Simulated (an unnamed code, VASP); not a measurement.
## Na2H3 in VASP and in the unnamed code

```
Na H
1.0
     3.05481    1.76369    4.30164
    -3.05481    1.76369    4.30164
     0.00000   -3.52739    4.30164
Na H
4 6
Direct
  0.86961 0.86961 0.86961
  0.63039 0.63039 0.63039
  0.13039 0.13039 0.13039
  0.36961 0.36961 0.36961
  0.04505 0.45495 0.75000
  0.75000 0.04505 0.45495
  0.45495 0.75000 0.04505
  0.95495 0.54505 0.25000
  0.25000 0.95495 0.54505
  0.54505 0.25000 0.95495
```

Alike in both runs: functional PBE; k mesh 12 × 12 × 12; occupations gaussian, width 0.1 eV; no spin polarisation.

The unnamed code relaxed the structure, and its values are those at the end. VASP's run is a single point on that final structure, the one shown.

|  | VASP | unnamed code |
| --- | --- | --- |
| version | VASP 6.6.1 | unnamed code |
| potentials or method | VASP PAW PBE potentials, release 64 (Na_pv, H) | scalar-relativistic, plane waves, PAW |
| plane-wave cutoff (eV) | 520 | 420 |
| valence electrons in the cell | 34 | 42 |

```tsv
	VASP	unnamed code	unnamed code less VASP
gap on the k mesh at the Fermi level (eV)	none	none	-
pressure (GPa)	0.0	0.0	+0.04
```

A gap of «none» marks a metal or a gap that the smearing closes. VASP's potentials hold 34 valence electrons a cell and the unnamed code's 42, so a difference there can come from the potentials and not from the codes.

Run times:

|  | VASP | unnamed code |
| --- | --- | --- |
| wall time | not given | 268 s |
| run on | 1 core | 1 thread |
| processor | Intel Xeon Platinum 8488C (Sapphire Rapids) | Intel Xeon Platinum 8259CL (Skylake/Cascade Lake) |
| launch command | `mpirun -np 1 vasp_std > vasp.out` | `dft run input.yaml --threads 1 --pin off --max-ram 2560MiB --backend cpu --events-out ev --progress --plain --runs-dir out` |

Each time is that of a single run on a shared host, so it is rough. The unnamed code's time covers its whole relaxation, of 6 steps. The unnamed code was a development build. These times show the scale of the cost.
